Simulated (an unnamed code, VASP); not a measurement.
**Y3ScRu4: VASP beside the unnamed code**

INCAR

```
PREC     = Accurate       # precision mode
ENCUT    = 600            # plane-wave cutoff, eV
EDIFF    = 1E-6           # SCF threshold, eV
ISMEAR   = 0              # smearing method
SIGMA    = 0.2            # smearing width, eV
LREAL    = F              # projectors in reciprocal space
LASPH    = T              # aspherical terms in the spheres
NELM     = 60             # most SCF steps
ALGO     = Fast           # electronic algorithm
ISIF     = 3              # what is computed and relaxed
LWAVE    = F              # write WAVECAR
LCHARG   = F              # write CHGCAR
GGA      = PE             # functional
IBRION   = 2              # ionic algorithm
NSW      = 36             # ionic steps
EDIFFG   = -0.08          # ionic threshold
```

KPOINTS

```
Automatic mesh
0
Gamma
  4 4 4
```

The input POSCAR:

```
Y3ScRu4
1.0
   -3.3501589300      3.3501589300      3.3501589300
    3.3501589300     -3.3501589300      3.3501589300
    3.3501589300      3.3501589300     -3.3501589300
Y Sc Ru
3 1 4
Direct
    0.0000000000      0.5000000000      0.5000000000
    0.5000000000      0.0000000000      0.5000000000
    0.5000000000      0.5000000000      0.0000000000
    0.0000000000      0.0000000000      0.0000000000
    0.3585142500      0.3585142500      0.3585142500
    0.0000000000      0.0000000000      0.6414857500
    0.0000000000      0.6414857500      0.0000000000
    0.6414857500      0.0000000000      0.0000000000
```

Input for the unnamed code:

```yaml
crystal:
  lattice:
    - [-3.35015893, 3.35015893, 3.35015893]
    - [3.35015893, -3.35015893, 3.35015893]
    - [3.35015893, 3.35015893, -3.35015893]
  atoms:
    - { symbol: "Y", position: [0.0, 0.5, 0.5] }
    - { symbol: "Y", position: [0.5, 0.0, 0.5] }
    - { symbol: "Y", position: [0.5, 0.5, 0.0] }
    - { symbol: Sc, position: [0.0, 0.0, 0.0] }
    - { symbol: Ru, position: [0.35851425, 0.35851425, 0.35851425] }
    - { symbol: Ru, position: [0.0, 0.0, 0.64148575] }
    - { symbol: Ru, position: [0.0, 0.64148575, 0.0] }
    - { symbol: Ru, position: [0.64148575, 0.0, 0.0] }
basis:
  ecutwfc: 420
kpoints:
  mp_grid: { grid: [4, 4, 4] }
hamiltonian:
  xc: pbe
scf:
  occupations: { method: gaussian, width: 0.2 }
  lower_state_search: "off"
output:
  forces: true
  stress: true
  eigenvalues: true
relax:
  adjacent_minimum: "off"
  f_tol: 0.08
  max_steps: 16
  cell: { stress_tol: 0.8 }
```

Alike in both runs: task relaxation of cell and atoms; functional PBE; k mesh 4 × 4 × 4; occupations gaussian, width 0.2 eV; no spin polarisation.

|  | VASP | unnamed code |
| --- | --- | --- |
| version | VASP 6.6.1 | unnamed code |
| potentials or method | VASP PAW PBE potentials, release 64 (Y_sv, Sc_sv, Ru_pv) | scalar-relativistic, plane waves, PAW |
| plane-wave cutoff (eV) | 600 | 420 |
| valence electrons in the cell | 100 | 108 |

```csv
,VASP,unnamed code,unnamed code less VASP
"gap on the k mesh at the Fermi level, each at its own relaxed structure (eV)",none,none,-
relaxed volume (Å³/atom),18.99,19.05,+0.059
relaxed length of the cell vector where the two differ most in proportion (Å),5.822,5.829,+0.0061
```

A gap of «none» marks a metal or a gap that the smearing closes. VASP's potentials hold 100 valence electrons a cell and the unnamed code's 108, so a difference there can come from the potentials and not from the codes.

Cost of the runs:

- unnamed code: 60 s of wall time on 1 thread of an Arm Neoverse V1, started by `dft run input.yaml --threads 1 --pin off --max-ram 2560MiB --backend cpu --events-out ev --progress --plain --runs-dir out`.

Each time is that of a single run on a host shared with other jobs, which can slow it. The unnamed code's time covers its whole relaxation, of 7 steps. The unnamed code was a development build. These times show the scale of the cost.
